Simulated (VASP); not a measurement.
## Ti: single point with PBEsol

Ti:

```
Ti
1.0
     4.54200    0.00000    0.00000
    -2.27100    3.93349    0.00000
     0.00000    0.00000    2.79831
Ti
3
Direct
  0.00000 0.00000 0.00000
  0.33333 0.66667 0.50000
  0.66667 0.33333 0.50000
```

This isn't the form of Ti at room conditions, which is hcp.

```yaml
Program: VASP 6.6.1
Task: single point
Functional: PBEsol
Potentials_or_basis: VASP PAW PBE potentials, release 64 (Ti_sv)
Cutoff: 550 eV
k_mesh: 12 × 12 × 14
Occupations: gaussian, width 0.15 eV
Spin: no spin polarisation
Dipole_correction: no
Second_try: not_converged
Further_INCAR_settings: ALGO = All; EDIFF = 1e-06; NBANDS = 25
```

The pressure is -1.6 GPa. The band gap on the k mesh is zero (bands 18 and 19 overlap by 0.29 eV).

Stress tensor (GPa, compression positive):
```
-1.96  0.00  0.00
 0.00 -1.96  0.00
 0.00  0.00 -0.79
```

Levels at points of the mesh, in eV from the Fermi level:
| k point | band 15 | band 16 | band 17 | band 18 | band 19 | band 20 | band 21 | band 22 |
| --- | --- | --- | --- | --- | --- | --- | --- | --- |
| (0.00, 0.00, 0.00) | -0.70 | -0.70 | -0.61 | -0.61 | -0.04 | 0.68 | 1.33 | 1.33 |
| (0.50, 0.00, 0.00) | -2.68 | -0.42 | -0.42 | -0.37 | 0.05 | 0.54 | 1.10 | 1.20 |
| (0.00, 0.00, 0.50) | -2.16 | -1.69 | -1.66 | -1.66 | 1.07 | 1.07 | 1.31 | 1.31 |
| (0.50, 0.00, 0.50) | -1.75 | -1.20 | -0.66 | -0.62 | 0.36 | 0.85 | 1.03 | 1.10 |

Run time: 2 min on 4 MPI ranks on Intel(R) Xeon(R) Platinum 8259CL CPU @ 2.50GHz (Skylake/Cascade Lake), on a shared host, peak memory 0.45 GiB a rank.

Caveat: the PAW data sets were made with another functional, which shifts forces and pressure a little.
